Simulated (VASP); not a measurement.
# InP (Imm2) in VASP: further runs

Runs on InP. Level: PBE. Tasks: single point.

All numbers are computed with VASP 6.6.1; they aren't measurements. Logs are shortened: lines on timing, memory, paths and dates and some standing lists are left out, and cuts for length are marked.

**1. The cell of the first run**

It takes space group Imm2 (No. 44, orthorhombic). Conventional cell: a = 4.124 Å, b = 4.165 Å, c = 5.861 Å, α = 90.00°, β = 90.00°, γ = 90.00°. In (site symmetry mm2) has 4 P at 2.53 to 2.55 Å within 3.3 Å. P (site symmetry mm2) has 4 In at 2.53 to 2.55 Å within 3.3 Å.

**2. Single point, PBE (strain -0.0100 x Voigt [0, 0, 0, 0, 0, 1])**

File INCAR:

```
SYSTEM = InP
PREC = Accurate ; ENCUT = 520
EDIFF = 1E-7 ; ISMEAR = 0
SIGMA = 0.05 ; LREAL = .FALSE.
LASPH = .TRUE. ; NELM = 60
ALGO = Normal ; ISIF = 2
LWAVE = .FALSE. ; LCHARG = .FALSE.
GGA = PE ; NBANDS = 16
```

File KPOINTS:

```
Automatic mesh
0
G
  8 8 8
  0 0 0
```

File POSCAR:

```
InP
1.0
   -0.0146525000      2.9305000000      2.9305000000
    2.9305000000     -0.0146525000      2.9305000000
    2.9158475000      2.9158475000      0.0000000000
In P
1 1
Direct
    0.0000000000      0.0000000000      0.0000000000
    0.7500000000      0.7500000000      0.7500000000
```

Potentials or basis: VASP PAW PBE potentials, release 64 (In_d, P).

Run with:

```
$ cat potpaw_PBE.64/In_d/POTCAR potpaw_PBE.64/P/POTCAR > POTCAR
$ mpirun -np 1 vasp_std > vasp.out
```

OUTCAR:

```text
SYSTEM = InP
   PREC = Accurate
   ENCUT = 520
   EDIFF = 1E-7
   ISMEAR = 0
   LREAL = .FALSE.
   LASPH = .TRUE.
   NELM = 60
   ISIF = 2
   GGA = PE

 ion  position               nearest neighbor table
   1  0.000  0.000  0.000-   2 2.53   2 2.53   2 2.55   2 2.55
   2  0.750  0.750  0.750-   1 2.53   1 2.53   1 2.55   1 2.55

  LATTYP: Found a body centered orthorhombic cell.
 ALAT       =     4.1236310803
 B/A-ratio  =     1.0100502513
 C/A-ratio  =     1.4213201632

  Lattice vectors:

 A1 = (   0.0146525000,  -2.9305000000,  -2.9305000000)
 A2 = (  -0.0146525000,   2.9305000000,  -2.9305000000)
 A3 = (   2.9305000000,  -0.0146525000,   2.9305000000)

Analysis of symmetry for initial positions (statically):
=====================================================================
 Subroutine PRICEL returns:
 Original cell was already a primitive cell.

 Routine SETGRP: Setting up the symmetry group for a
 body centered orthorhombic supercell.

 Subroutine GETGRP returns: Found  4 space group operations
 (whereof  4 operations were pure point group operations)
 out of a pool of  8 trial point group operations.

The static configuration has the point symmetry C_2v.

Analysis of symmetry for dynamics (positions and initial velocities):
=====================================================================
 Subroutine PRICEL returns:
 Original cell was already a primitive cell.

 Routine SETGRP: Setting up the symmetry group for a
 body centered orthorhombic supercell.

 Subroutine GETGRP returns: Found  4 space group operations
 (whereof  4 operations were pure point group operations)
 out of a pool of  8 trial point group operations.

The dynamic configuration has the point symmetry C_2v.

 Subroutine INISYM returns: Found  4 space group operations
 (whereof  4 operations are pure point group operations),
 and found     1 'primitive' translations

----------------------------------------------------------------------------------------

                                     Primitive cell

  volume of cell :      50.3320

  direct lattice vectors                    reciprocal lattice vectors
    -0.014652500  2.930500000  2.930500000    -0.169770496  0.169770496  0.170619348
     2.930500000 -0.014652500  2.930500000     0.169770496 -0.169770496  0.170619348
     2.915847500  2.915847500  0.000000000     0.171476732  0.171476732 -0.170619348

  length of vectors
     4.144378747  4.144378747  4.123631080     0.294542025  0.294542025  0.296512228

[... 79 lines left out ...]
   NELM   =     60;   NELMIN=  2; NELMDL= -5     # of ELM steps
   EDIFF  = 0.1E-06   stopping-criterion for ELM
   LREAL  =      F    real-space projection
   EDIFFG = 0.1E-05   stopping-criterion for IOM
   NSW    =      0    number of steps for IOM
   IBRION =     -1    ionic relax: 0-MD 1-quasi-New 2-CG
   NFREE  =      0    steps in history (QN), initial steepest desc. (CG)
   ISIF   =      2    stress and relaxation
   ISYM   =      2    0-nonsym 1-usesym 2-fastsym
   POTIM  = 0.5000    time-step for ionic-motion
   TEBEG  =    0.0;   TEEND  =   0.0 temperature during run
   PSTRESS=    0.0 pullay stress
   NELECT =      18.0000    total number of electrons
   NUPDOWN=      -1.0000    fix difference up-down
   EMIN   =  10.00;   EMAX   =-10.00  energy-range for DOS
   EFERMI =   0.00;   METHOD = LEGACY
   ISMEAR =     0;   SIGMA  =   0.05  broadening in eV -4-tet -1-fermi 0-gaus
   EFERMI_NEDOS =   21; number of points for ismear=-14 and -15
   IALGO  =     38    algorithm
   IMIX   =      4    mixing-type and parameters
     AMIX     =   0.40;   BMIX     =  1.00
     AMIX_MAG =   1.60;   BMIX_MAG =  1.00
  volume/ion in A,a.u.               =      25.17       169.83
  Fermi-wavevector in a.u.,A,eV,Ry     =   1.162031  2.195919 18.372152  1.350315
  Thomas-Fermi vector in A             =   2.298596
   LORBIT       =      0    0 simple, 1 ext, 2 COOP (PROOUT), +10 PAW based schemes
   GGA     = PE    functional components
   LHFCALC =     F    Hartree Fock is set to
   AEXX    =    0.0000 exact exchange contribution
   IVDW    =     0    specifies the selected vdW correction
   LEPSILON=     F    determine dielectric tensor
   LRPA    =     F    only Hartree local field effects (RPA)
 non-spin polarized calculation
 Gauss-broadening in eV      SIGMA  =   0.05
  energy-cutoff  :      520.00
  volume of cell :       50.33
 maximum number of plane-waves:      1370
   NGX = 15   NGY = 15   NGZ = 15

 number of electron      18.0000004 magnetization

 Free energy of the ion-electron system (eV)
  ---------------------------------------------------
  ext. energy  EPLUGINS =         0.00000000
  ---------------------------------------------------
  free energy    TOTEN  =        -8.37962447 eV

  energy without entropy =       -8.37962447  energy(sigma->0) =       -8.37962447

 E-fermi :   5.4650     XC(G=0):  -9.2827

 val. band max:        5.2043718503   @ k =   0.0000   0.0000   0.0000
 cond. band min:       5.9007543764   @ k =   0.0000   0.0000   0.0000
 fundamental gap:      0.6963825261
 Fermi energy:         5.4649968293

 k-point     1 :       0.0000    0.0000    0.0000
  band No.  band energies     occupation
      1      -8.9995      2.00000
      2      -8.9970      2.00000
      3      -8.9942      2.00000
      4      -8.8447      2.00000
      5      -8.8447      2.00000
      6      -6.3279      2.00000
[... 433 lines left out ...]
      3      -8.9657      2.00000
      4      -8.8548      2.00000
      5      -8.8346      2.00000
      6      -5.7033      2.00000
[... 8 lines left out ...]
     15      14.6716      0.00000
     16      15.6337      0.00000

 [... further k-points ...]

------------------------ aborting loop because EDIFF is reached ----------------------------------------

  FORCE on cell =-STRESS in cart. coord.  units (eV):
  Direction    XX          YY          ZZ          XY          YZ          ZX
  --------------------------------------------------------------------------------------
  -------------------------------------------------------------------------------------
  Total        1.0347628      1.0347628      1.0339768      0.2271502      0.0000000     -0.0000000
  in kB       32.9387478     32.9387478     32.9137276      7.2306847      0.0000000     -0.0000000
  external PRESSURE =      32.9304077 kB  Pullay stress =       0.0000000 kB

 VOLUME and BASIS-vectors are now :
 -----------------------------------------------------------------------------
  energy-cutoff  :      520.00
  volume of cell :       50.33
      direct lattice vectors                 reciprocal lattice vectors
    -0.014652500  2.930500000  2.930500000    -0.169770496  0.169770496  0.170619348
     2.930500000 -0.014652500  2.930500000     0.169770496 -0.169770496  0.170619348
     2.915847500  2.915847500  0.000000000     0.171476732  0.171476732 -0.170619348

 POSITION                                       TOTAL-FORCE (eV/Angst)
 -----------------------------------------------------------------------------------
      0.00000      0.00000      0.00000        -0.000000     -0.000000      0.087026
      4.37377      4.37377      4.39575         0.000000      0.000000     -0.087026
 -----------------------------------------------------------------------------------
    total drift:                               -0.000000     -0.000000      0.000008

  FREE ENERGIE OF THE ION-ELECTRON SYSTEM (eV)
  ---------------------------------------------------
  free  energy   TOTEN  =        -8.3796244734 eV

  energy  without entropy=       -8.3796244734  energy(sigma->0) =       -8.37962447
```

OSZICAR:

```text
N       E                     dE             d eps       ncg     rms          rms(c)
DAV:   1     0.112768640128E+03    0.11277E+03   -0.83167E+03  3040   0.124E+03
DAV:   2    -0.113511880833E+01   -0.11390E+03   -0.10905E+03  3336   0.300E+02
DAV:   3    -0.859992121512E+01   -0.74648E+01   -0.74233E+01  4024   0.755E+01
DAV:   4    -0.879256944860E+01   -0.19265E+00   -0.19259E+00  3792   0.131E+01
DAV:   5    -0.880220681918E+01   -0.96374E-02   -0.96371E-02  4544   0.252E+00    0.569E+00
DAV:   6    -0.840787940568E+01    0.39433E+00   -0.62085E-01  4888   0.129E+01    0.342E+00
DAV:   7    -0.837840273374E+01    0.29477E-01   -0.16286E-01  4384   0.322E+00    0.126E+00
DAV:   8    -0.837878212181E+01   -0.37939E-03   -0.15809E-02  3816   0.149E+00    0.330E-01
DAV:   9    -0.837939820124E+01   -0.61608E-03   -0.13070E-03  3984   0.385E-01    0.156E-01
DAV:  10    -0.837954848652E+01   -0.15029E-03   -0.24926E-04  4536   0.212E-01    0.102E-01
DAV:  11    -0.837962454128E+01   -0.76055E-04   -0.12127E-04  3752   0.973E-02    0.441E-02
DAV:  12    -0.837962391059E+01    0.63069E-06   -0.79306E-06  3560   0.272E-02    0.119E-02
DAV:  13    -0.837962429969E+01   -0.38910E-06   -0.15402E-06  3928   0.606E-03    0.913E-03
DAV:  14    -0.837962444702E+01   -0.14733E-06   -0.19666E-07  4048   0.437E-03    0.184E-03
DAV:  15    -0.837962447345E+01   -0.26430E-07   -0.12748E-08  2640   0.979E-04
   1 F= -.83796245E+01 E0= -.83796245E+01  d E =-.904999E-16
```

Wall time 69 s (1 thread of Intel Xeon Platinum 8259CL at 2.50GHz (Skylake/Cascade Lake), shared host); peak memory 0.22 GiB.

What came out:

```yaml
Free_energy: -8.3796 eV
Pressure: 3.3 GPa
Largest_force: 0.087 eV/Å
Band_gap_on_the_k_mesh: 0.70 eV, direct
```

Forces on the atoms (eV/Å):
```
In   0.000  0.000  0.087
P    0.000  0.000 -0.087
```

Stress tensor (GPa, compression positive):
```
3.29 0.72 0.00
0.72 3.29 0.00
0.00 0.00 3.29
```

Caveat: the cell differs from its parent crystal (strain -0.0100 x Voigt [0, 0, 0, 0, 0, 1]); spin-orbit coupling is left out, which moves the levels of the heavy elements.

**3. Single point, PBE (strain +0.0050 x Voigt [0, 0, 0, 0, 0, 1])**

File INCAR:

```
SYSTEM = InP
PREC = Accurate
ENCUT = 520
EDIFF = 1E-6
ISMEAR = 0
SIGMA = 0.05
LREAL = .False.
LASPH = .True.
NELM = 80
ALGO = Normal
ISIF = 2
LWAVE = .False.
LCHARG = .False.
GGA = PE
NBANDS = 16
```

File KPOINTS:

```
Automatic mesh
0
Gamma
  8 8 8
  0 0 0
```

File POSCAR:

```
InP
1.0
    0.0073262500      2.9305000000      2.9305000000
    2.9305000000      0.0073262500      2.9305000000
    2.9378262500      2.9378262500      0.0000000000
In P
1 1
Direct
    0.0000000000      0.0000000000      0.0000000000
    0.7500000000      0.7500000000      0.7500000000
```

Potentials or basis: VASP PAW PBE potentials, release 64 (In_d, P).

Run with:

```
$ cat potpaw_PBE.64/In_d/POTCAR potpaw_PBE.64/P/POTCAR > POTCAR
$ mpirun -np 1 vasp_std > vasp.out
```

It took 57 s on 1 thread of Intel Xeon Platinum 8259CL at 2.50GHz (Skylake/Cascade Lake), shared host; peak memory 0.22 GiB.

It converged, with:

```yaml
Free_energy: -8.3805 eV
Pressure: 3.3 GPa
Largest_force: 0.043 eV/Å
Band_gap_on_the_k_mesh: 0.70 eV, direct
```

Forces on the atoms (eV/Å):
```
In   0.000  0.000 -0.043
P    0.000  0.000  0.043
```

Stress tensor (GPa, compression positive):
```
 3.28 -0.36  0.00
-0.36  3.28  0.00
 0.00  0.00  3.28
```

Levels at points of the mesh, in eV from the valence-band top:
| k point | band 7 | band 8 | band 9 | band 10 | band 11 | band 12 |
| --- | --- | --- | --- | --- | --- | --- |
| (0.00, 0.00, 0.00) | -0.01 | -0.01 | 0.00 | 0.70 | 4.05 | 4.09 |
| (0.50, 0.00, 0.00) | -5.74 | -0.99 | -0.99 | 1.48 | 4.78 | 4.81 |
| (0.50, 0.50, 0.00) | -5.76 | -2.35 | -2.31 | 1.75 | 2.26 | 9.21 |
| (0.00, 0.00, 0.50) | -5.73 | -0.97 | -0.97 | 1.51 | 4.80 | 4.83 |
| (0.50, 0.00, 0.50) | -5.76 | -2.33 | -2.33 | 1.76 | 2.26 | 9.20 |

Caveat: the cell differs from its parent crystal (strain +0.0050 x Voigt [0, 0, 0, 0, 0, 1]); spin-orbit coupling is left out, which moves the levels of the heavy elements.

**4. Single point, PBE (strain +0.0175 x Voigt [0, 0, 0, 0, 0, 1])**

File INCAR:

```
SYSTEM = InP
PREC = Accurate
ENCUT = 520
EDIFF = 1E-6
ISMEAR = 0
SIGMA = 0.05
LREAL = .FALSE.
LASPH = .TRUE.
NELM = 60
ALGO = Normal
ISIF = 2
LWAVE = .FALSE.
LCHARG = .FALSE.
GGA = PE
NBANDS = 16
```

File KPOINTS:

```
Automatic mesh
0
G
  8 8 8
  0 0 0
```

File POSCAR:

```
InP
1.0
    0.0256418750      2.9305000000      2.9305000000
    2.9305000000      0.0256418750      2.9305000000
    2.9561418750      2.9561418750      0.0000000000
In P
1 1
Direct
    0.0000000000      0.0000000000      0.0000000000
    0.7500000000      0.7500000000      0.7500000000
```

Run with:

```
$ cat potpaw_PBE.64/In_d/POTCAR potpaw_PBE.64/P/POTCAR > POTCAR
$ mpirun -np 1 vasp_std > vasp.out
```

Wall time 59 s (1 thread of Intel Xeon Platinum 8259CL at 2.50GHz (Skylake/Cascade Lake), shared host); peak memory 0.22 GiB.

It converged, with:

```
Free energy            : -8.3772 eV
Pressure               : 3.3 GPa
Largest force          : 0.152 eV/Å
Band gap on the k mesh : 0.68 eV, direct
```

Forces in eV/Å, atoms in the order of the input:
```
In   0.000  0.000 -0.152
P    0.000  0.000  0.152
```

Stress tensor (GPa, compression positive):
```
 3.31 -1.26  0.00
-1.26  3.31  0.00
 0.00  0.00  3.30
```

Levels at points of the mesh, in eV from the valence-band top:
```tsv
k point	band 6	band 7	band 8	band 9	band 10	band 11	band 12	band 13
(0.00, 0.00, 0.00)	-11.54	-0.05	-0.03	0.00	0.68	3.95	4.07	4.18
(0.50, 0.00, 0.00)	-9.78	-5.76	-1.03	-1.03	1.42	4.70	4.81	7.07
(0.50, 0.50, 0.00)	-9.17	-5.77	-2.42	-2.27	1.72	2.26	9.19	9.57
(0.00, 0.00, 0.50)	-9.86	-5.75	-0.96	-0.96	1.53	4.76	4.88	7.08
(0.50, 0.00, 0.50)	-9.16	-5.78	-2.35	-2.34	1.74	2.24	9.13	9.56
```

Caveat: the cell differs from its parent crystal (strain +0.0175 x Voigt [0, 0, 0, 0, 0, 1]); spin-orbit coupling is left out, which moves the levels of the heavy elements.

**5. Single point, PBE (strain +0.0125 x Voigt [0, 0, 0, 0, 0, 1])**

File INCAR:

```
PREC = Accurate
ENCUT = 520
EDIFF = 1E-6
ISMEAR = 0
SIGMA = 0.05
LREAL = False
LASPH = True
NELM = 80
ALGO = Normal
ISIF = 2
LWAVE = False
LCHARG = False
GGA = PE
NBANDS = 16
```

File KPOINTS:

```
Automatic mesh
0
Gamma
  8 8 8
```

File POSCAR:

```
InP
1.0
    0.0183156250      2.9305000000      2.9305000000
    2.9305000000      0.0183156250      2.9305000000
    2.9488156250      2.9488156250      0.0000000000
In P
1 1
Direct
    0.0000000000      0.0000000000      0.0000000000
    0.7500000000      0.7500000000      0.7500000000
```

Run with:

```
$ cat potpaw_PBE.64/In_d/POTCAR potpaw_PBE.64/P/POTCAR > POTCAR
$ mpirun -np 1 vasp_std > vasp.out
```

It took 60 s on 1 thread of Intel Xeon Platinum 8259CL at 2.50GHz (Skylake/Cascade Lake), shared host; peak memory 0.22 GiB.

Results (log left out):

| Quantity | Value |
| --- | --- |
| Free energy | -8.3790 eV |
| Pressure | 3.3 GPa |
| Largest force | 0.109 eV/Å |
| Band gap on the k mesh | 0.69 eV, direct |

Forces in eV/Å, atoms in the order of the input:
```
In   0.000  0.000 -0.109
P    0.000  0.000  0.109
```

Stress tensor (GPa, compression positive):
```
 3.29 -0.90  0.00
-0.90  3.29  0.00
 0.00  0.00  3.29
```

Levels at points of the mesh, in eV from the valence-band top:
```tsv
k point	band 6	band 7	band 8	band 9	band 10	band 11	band 12	band 13
(0.00, 0.00, 0.00)	-11.54	-0.04	-0.02	0.00	0.69	3.99	4.08	4.16
(0.50, 0.00, 0.00)	-9.78	-5.75	-1.01	-1.01	1.44	4.73	4.81	7.08
(0.50, 0.50, 0.00)	-9.16	-5.77	-2.39	-2.28	1.73	2.26	9.19	9.57
(0.00, 0.00, 0.50)	-9.84	-5.74	-0.97	-0.96	1.52	4.78	4.86	7.08
(0.50, 0.00, 0.50)	-9.16	-5.77	-2.34	-2.34	1.74	2.25	9.16	9.57
```

Caveat: the cell differs from its parent crystal (strain +0.0125 x Voigt [0, 0, 0, 0, 0, 1]); spin-orbit coupling is left out, which moves the levels of the heavy elements.

**6. The runs side by side**

| cell | gap on the mesh (eV) | pressure (GPa) | largest force (eV/Å) |
| --- | --- | --- | --- |
| a = 4.144, b = 4.144, c = 4.124 Å, angles 60.2, 60.2, 60.3°, 2 atoms | 0.70 | 3.3 | 0.09 |
| a = 4.144, b = 4.144, c = 4.155 Å, angles 59.9, 59.9, 59.8°, 2 atoms | 0.70 | 3.3 | 0.04 |
| a = 4.144, b = 4.144, c = 4.181 Å, angles 59.7, 59.7, 59.4°, 2 atoms | 0.68 | 3.3 | 0.15 |
| a = 4.144, b = 4.144, c = 4.170 Å, angles 59.8, 59.8, 59.6°, 2 atoms | 0.69 | 3.3 | 0.11 |

Alike in all rows: task single point; level PBE; potentials or basis VASP PAW PBE potentials, release 64 (In_d, P); no spin polarisation; k mesh 8 × 8 × 8; cutoff (eV) 520; smearing gaussian 0.05 eV.

Caveats: spin-orbit coupling is left out, which moves the levels of the heavy elements.

Absolute energies hang on the potentials; compare differences alone.
